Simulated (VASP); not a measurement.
# RbAgSb (P4/nmm) in VASP: single point with PBE0

Aim: the single point of RbAgSb with PBE0.

Everything below comes from runs of VASP 6.6.1. Logs are shortened: lines on timing, memory, paths and dates and some standing lists are left out, and cuts for length are marked.

## (1) The cell of the first run

The structure is tetragonal, space group P4/nmm (No. 129). Conventional cell: a = 4.795 Å, b = 4.795 Å, c = 8.575 Å, α = 90.00°, β = 90.00°, γ = 90.00°. Within 3.8 Å of Sb (site symmetry 4mm) lie 4 Ag at 2.84 Å and 4 Rb at 3.71 Å. Within 4.9 Å of Rb (site symmetry 4mm) lie 6 Sb at 3.71 to 4.56 Å and 4 Ag at 3.87 Å and 8 Rb at 4.21 to 4.79 Å. Ag (site symmetry -4m2) has 4 Sb at 2.84 Å and 4 Ag at 3.39 Å within 3.7 Å.

## (2) Single point, PBE0

Contents of POSCAR:

```
RbAgSb
1.0
    4.7949010000      0.0000000000      0.0000000000
    0.0000000000      4.7949010000      0.0000000000
    0.0000000000      0.0000000000      8.5752830000
Sb Rb Ag
2 2 2
Direct
    0.0000000000      0.5000000000      0.1780000000
    0.5000000000      0.0000000000      0.8220000000
    0.0000000000      0.5000000000      0.6460000000
    0.5000000000      0.0000000000      0.3540000000
    0.0000000000      0.0000000000      0.0000000000
    0.5000000000      0.5000000000      0.0000000000
```

Contents of INCAR.step1:

```
PREC = Accurate
ENCUT = 400
EDIFF = 1E-5
ISMEAR = 0
SIGMA = 0.0327
LREAL = False
LASPH = True
NELM = 120
ALGO = Normal
ISIF = 2
LWAVE = True
LCHARG = False
NBANDS = 34
GGA = PE
GGA_COMPAT = False
```

Contents of INCAR.step2:

```
PREC = Accurate
ENCUT = 400
EDIFF = 1E-6
ISMEAR = 0
SIGMA = 0.0327
LREAL = False
LASPH = True
NELM = 120
ALGO = Normal
ISIF = 2
LWAVE = False
LCHARG = False
GGA = PE
LHFCALC = True
AEXX = 0.25
PRECFOCK = Normal
NBANDS = 34
ISTART = 1
GGA_COMPAT = False
```

Contents of KPOINTS:

```
Automatic mesh
0
Gamma
  3 3 1
```

Potentials or basis: VASP PAW PBE potentials, release 64 (Sb, Rb_sv, Ag).

Launch:

```console
cat potpaw_PBE.64/Sb/POTCAR potpaw_PBE.64/Rb_sv/POTCAR potpaw_PBE.64/Ag/POTCAR > POTCAR
cp INCAR.step1 INCAR
mpirun -np 1 vasp_std > vasp.out
cp INCAR.step2 INCAR
mpirun -np 1 vasp_std > vasp.out
```

OUTCAR:

```text
PREC = Accurate
   ENCUT = 400
   EDIFF = 1E-6
   ISMEAR = 0
   LREAL = False
   LASPH = True
   NELM = 120
   ISIF = 2
   GGA = PE
   LHFCALC = True
   AEXX = 0.25
   PRECFOCK = Normal
   ISTART = 1

 ion  position               nearest neighbor table
   1  0.000  0.500  0.178-   5 2.84   6 2.84   5 2.84   6 2.84   4 3.71   4 3.71   4 3.71   4 3.71
                             3 4.01   3 4.56
   2  0.500  0.000  0.822-   5 2.84   6 2.84   6 2.84   5 2.84   3 3.71   3 3.71   3 3.71   3 3.71
                             4 4.01   4 4.56
   3  0.000  0.500  0.646-   2 3.71   2 3.71   2 3.71   2 3.71   5 3.87   6 3.87   6 3.87   5 3.87
                             1 4.01   4 4.21   4 4.21   4 4.21   4 4.21   1 4.56
   4  0.500  0.000  0.354-   1 3.71   1 3.71   1 3.71   1 3.71   6 3.87   6 3.87   5 3.87   5 3.87
                             2 4.01   3 4.21   3 4.21   3 4.21   3 4.21   2 4.56
   5  0.000  0.000  0.000-   1 2.84   2 2.84   1 2.84   2 2.84   6 3.39   6 3.39   6 3.39   6 3.39
                             4 3.87   4 3.87   3 3.87   3 3.87
   6  0.500  0.500  0.000-   1 2.84   2 2.84   2 2.84   1 2.84   5 3.39   5 3.39   5 3.39   5 3.39
                             4 3.87   3 3.87   4 3.87   3 3.87

  LATTYP: Found a simple tetragonal cell.
 ALAT       =     4.7949010000
 C/A-ratio  =     1.7884171123

  Lattice vectors:

 A1 = (   4.7949010000,   0.0000000000,   0.0000000000)
 A2 = (   0.0000000000,   4.7949010000,   0.0000000000)
 A3 = (   0.0000000000,   0.0000000000,   8.5752830000)

Analysis of symmetry for initial positions (statically):
=====================================================================
 Subroutine PRICEL returns:
 Original cell was already a primitive cell.

 Routine SETGRP: Setting up the symmetry group for a
 simple tetragonal supercell.

 Subroutine GETGRP returns: Found 16 space group operations
 (whereof  8 operations were pure point group operations)
 out of a pool of 16 trial point group operations.

The static configuration has the point symmetry D_2d.
 The point group associated with its full space group is D_4h.

Analysis of symmetry for dynamics (positions and initial velocities):
=====================================================================
 Subroutine PRICEL returns:
 Original cell was already a primitive cell.

 Routine SETGRP: Setting up the symmetry group for a
 simple tetragonal supercell.

 Subroutine GETGRP returns: Found 16 space group operations
 (whereof  8 operations were pure point group operations)
 out of a pool of 16 trial point group operations.

The dynamic configuration has the point symmetry D_2d.
 The point group associated with its full space group is D_4h.

 Subroutine INISYM returns: Found 16 space group operations
 (whereof  8 operations are pure point group operations),
 and found     1 'primitive' translations

----------------------------------------------------------------------------------------

                                     Primitive cell

  volume of cell :     197.1550

  direct lattice vectors                    reciprocal lattice vectors
     4.794901000  0.000000000  0.000000000     0.208554879  0.000000000  0.000000000
     0.000000000  4.794901000  0.000000000     0.000000000  0.208554879  0.000000000
     0.000000000  0.000000000  8.575283000     0.000000000  0.000000000  0.116614227

  length of vectors
     4.794901000  4.794901000  8.575283000     0.208554879  0.208554879  0.116614227

  position of ions in fractional coordinates (direct lattice)
     0.000000000  0.500000000  0.178000000
     0.500000000  0.000000000  0.822000000
     0.000000000  0.500000000  0.646000000
     0.500000000  0.000000000  0.354000000
     0.000000000  0.000000000  0.000000000
     0.500000000  0.500000000  0.000000000

  ion indices of the primitive-cell ions
   primitive index   ion index
                 1           1
                 2           2
                 3           3
                 4           4
                 5           5
                 6           6

----------------------------------------------------------------------------------------

 KPOINTS: Automatic mesh

Automatic generation of k-mesh.
 Grid dimensions read from file:
 generate k-points for:    3    3    1

 Generating k-lattice:

  Cartesian coordinates                     Fractional coordinates (reciprocal lattice)
     0.069518293  0.000000000  0.000000000     0.333333333  0.000000000  0.000000000
     0.000000000  0.069518293  0.000000000     0.000000000  0.333333333  0.000000000
     0.000000000  0.000000000  0.116614227     0.000000000  0.000000000  1.000000000

  Length of vectors
     0.069518293  0.069518293  0.116614227

  Shift w.r.t. Gamma in fractional coordinates (k-lattice)
     0.000000000  0.000000000  0.000000000

 Subroutine IBZKPT returns following result:
 ===========================================

 Found      3 irreducible k-points:

 Following reciprocal coordinates:
            Coordinates               Weight
  0.000000  0.000000  0.000000      1.000000
  0.333333  0.000000  0.000000      4.000000
  0.333333  0.333333  0.000000      4.000000
   k-points           NKPTS =      3   k-points in BZ     NKDIM =      9   number of bands    NBANDS=     34
   number of dos      NEDOS =    301   number of ions     NIONS =      6
   total plane-waves  NPLWV =  57344
   dimension x,y,z NGX =    32 NGY =   32 NGZ =   56
   dimension x,y,z NGXF=    64 NGYF=   64 NGZF=  112
   ions per type =               2   2   2
   NGX,Y,Z   is equivalent  to a cutoff of  11.09, 11.09, 10.86 a.u.
   NGXF,Y,Z  is equivalent  to a cutoff of  22.19, 22.19, 21.71 a.u.
 SYSTEM =  unknown system
   PREC   = accura    normal or accurate (medium, high low for compatibility)
   ISTART =      1    job   : 0-new  1-cont  2-samecut
   ICHARG =      0    charge: 1-file 2-atom 10-const
   ISPIN  =      1    spin polarized calculation?
   LNONCOLLINEAR =      F non collinear calculations
   LSORBIT =      F    spin-orbit coupling
   LASPH  =      T    aspherical Exc in radial PAW
   ENCUT  =  400.0 eV  29.40 Ry    5.42 a.u.   7.82  7.82 13.98*2*pi/ulx,y,z
   NELM   =    120;   NELMIN=  2; NELMDL=  0     # of ELM steps
   EDIFF  = 0.1E-05   stopping-criterion for ELM
   LREAL  =      F    real-space projection
   EDIFFG = 0.1E-04   stopping-criterion for IOM
   NSW    =      0    number of steps for IOM
   IBRION =     -1    ionic relax: 0-MD 1-quasi-New 2-CG
   NFREE  =      0    steps in history (QN), initial steepest desc. (CG)
   ISIF   =      2    stress and relaxation
   ISYM   =      3    0-nonsym 1-usesym 2-fastsym
   POTIM  = 0.5000    time-step for ionic-motion
   TEBEG  =    0.0;   TEEND  =   0.0 temperature during run
   PSTRESS=    0.0 pullay stress
   NELECT =      50.0000    total number of electrons
   NUPDOWN=      -1.0000    fix difference up-down
   EMIN   =  10.00;   EMAX   =-10.00  energy-range for DOS
   EFERMI =   0.00;   METHOD = LEGACY
   ISMEAR =     0;   SIGMA  =   0.03  broadening in eV -4-tet -1-fermi 0-gaus
   EFERMI_NEDOS =   21; number of points for ismear=-14 and -15
   IALGO  =     38    algorithm
   IMIX   =      1    mixing-type and parameters
     AMIX     =   0.40;   BMIX     =  1.00
     AMIX_MAG =   1.60;   BMIX_MAG =  1.00
  volume/ion in A,a.u.               =      32.86       221.74
  Fermi-wavevector in a.u.,A,eV,Ry     =   1.036245  1.958218 14.609973  1.073803
  Thomas-Fermi vector in A             =   2.170626
   LORBIT       =      0    0 simple, 1 ext, 2 COOP (PROOUT), +10 PAW based schemes
   GGA     = PE    functional components
   LHFCALC =     T    Hartree Fock is set to
   PRECFOCK=normal    Normal, Fast or Accurate (Low or Medium for compatibility)
   ENCUT4O =  -1.0   cutoff for four orbital integrals eV
   NKREDX  =     1    reduce k-point grid by
   NKREDY  =     1    reduce k-point grid by
   NKREDZ  =     1    reduce k-point grid by
   AEXX    =    0.2500 exact exchange contribution
   HFSCREEN=    0.0000 screening length (either q_TF or 0.3 A-1)
   HFSCREENC=   0.0000 screening length for correlation (either q_TF or 0.3 A-1)
   ENCUTFOCK=  -1.0 apply spherical cutoff to Coloumb kernel
   IVDW    =     0    specifies the selected vdW correction
   LEPSILON=     F    determine dielectric tensor
   LRPA    =     F    only Hartree local field effects (RPA)
 non-spin polarized calculation
 Gauss-broadening in eV      SIGMA  =   0.03
  energy-cutoff  :      400.00
  volume of cell :      197.15
 maximum number of plane-waves:      3592
 NGX is ok and might be reduce to    32

 number of electron      49.9999993 magnetization

 Free energy of the ion-electron system (eV)
  ---------------------------------------------------
  ext. energy  EPLUGINS =         0.00000000
  ---------------------------------------------------
  free energy    TOTEN  =       -21.25450432 eV

  energy without entropy =      -21.24630477  energy(sigma->0) =      -21.25040454

 E-fermi :   3.4164     XC(G=0):  -6.8504

 val. band max:        2.5075944988   @ k =   0.3333   0.0000   0.0000
 cond. band min:       3.4164268223   @ k =   0.3333   0.0000   0.0000
 fundamental gap:      0.9088323236
 Fermi energy:         3.4164268223

 k-point     1 :       0.0000    0.0000    0.0000
  band No.  band energies     occupation
      1     -26.8804      2.00000
      2     -26.8470      2.00000
      3      -9.9443      2.00000
      4      -9.8799      2.00000
      5      -9.8799      2.00000
      6      -9.7981      2.00000
[... 26 lines left out ...]
     33       8.9804      0.00000
     34       9.6326      0.00000

 k-point     2 :       0.3333    0.0000    0.0000
  band No.  band energies     occupation
      1     -26.8694      2.00000
      2     -26.8527      2.00000
      3     -10.0336      2.00000
      4      -9.9778      2.00000
      5      -9.8313      2.00000
      6      -9.8064      2.00000
[... 26 lines left out ...]
     33       9.0914      0.00000
     34       9.2688      0.00000

 k-point     3 :       0.3333    0.3333    0.0000
  band No.  band energies     occupation
      1     -26.8626      2.00000
      2     -26.8543      2.00000
      3      -9.9973      2.00000
      4      -9.9826      2.00000
      5      -9.9120      2.00000
      6      -9.8155      2.00000
[... 26 lines left out ...]
     33       9.9533      0.00000
     34      10.1230      0.00000

------------------------ aborting loop because EDIFF is reached ----------------------------------------

  FORCE on cell =-STRESS in cart. coord.  units (eV):
  Direction    XX          YY          ZZ          XY          YZ          ZX
  --------------------------------------------------------------------------------------
  -------------------------------------------------------------------------------------
  Total       -1.4775391     -1.4775391     -0.0278077      0.0000000     -0.0000000      0.0000000
  in kB      -12.0072022    -12.0072022     -0.2259789      0.0000000     -0.0000000      0.0000000
  external PRESSURE =      -8.0801278 kB  Pullay stress =       0.0000000 kB

 VOLUME and BASIS-vectors are now :
 -----------------------------------------------------------------------------
  energy-cutoff  :      400.00
  volume of cell :      197.15
      direct lattice vectors                 reciprocal lattice vectors
     4.794901000  0.000000000  0.000000000     0.208554879  0.000000000  0.000000000
     0.000000000  4.794901000  0.000000000     0.000000000  0.208554879  0.000000000
     0.000000000  0.000000000  8.575283000     0.000000000  0.000000000  0.116614227

 POSITION                                       TOTAL-FORCE (eV/Angst)
 -----------------------------------------------------------------------------------
      0.00000      2.39745      1.52640        -0.000000      0.000000     -0.047586
      2.39745      0.00000      7.04888        -0.000000      0.000000      0.047586
      0.00000      2.39745      5.53963        -0.000000      0.000000      0.203568
      2.39745      0.00000      3.03565        -0.000000     -0.000000     -0.203568
      0.00000      0.00000      0.00000        -0.000000      0.000000      0.000000
      2.39745      2.39745      0.00000         0.000000      0.000000      0.000000
 -----------------------------------------------------------------------------------
    total drift:                                0.000000     -0.000000     -0.000000

  FREE ENERGIE OF THE ION-ELECTRON SYSTEM (eV)
  ---------------------------------------------------
  free  energy   TOTEN  =       -21.2545043220 eV

  energy  without entropy=      -21.2463047667  energy(sigma->0) =      -21.25040454
```

Wall time 6.1 min (1 thread of Intel Xeon 8481C, shared host); peak memory 0.26 GiB.

Results:

```
Free energy            : -21.2545 eV
Pressure               : -0.8 GPa
Largest force          : 0.204 eV/Å
Band gap on the k mesh : zero (bands 25 and 26 overlap by 2.46 eV)
```

Forces on the atoms (eV/Å):
```
Sb   0.000  0.000 -0.048
Sb   0.000  0.000  0.048
Rb   0.000  0.000  0.204
Rb   0.000  0.000 -0.204
Ag   0.000  0.000  0.000
Ag   0.000  0.000  0.000
```

Caveat: the k points lie up to 0.73 Å⁻¹ apart, too coarse for converged energies and pressures of a metal; the PAW data sets were made with another functional, which shifts forces and pressure a little; spin-orbit coupling is left out, which moves the levels of the heavy elements.

The gap in the log of VASP goes by the Fermi energy; the results here count the filled bands.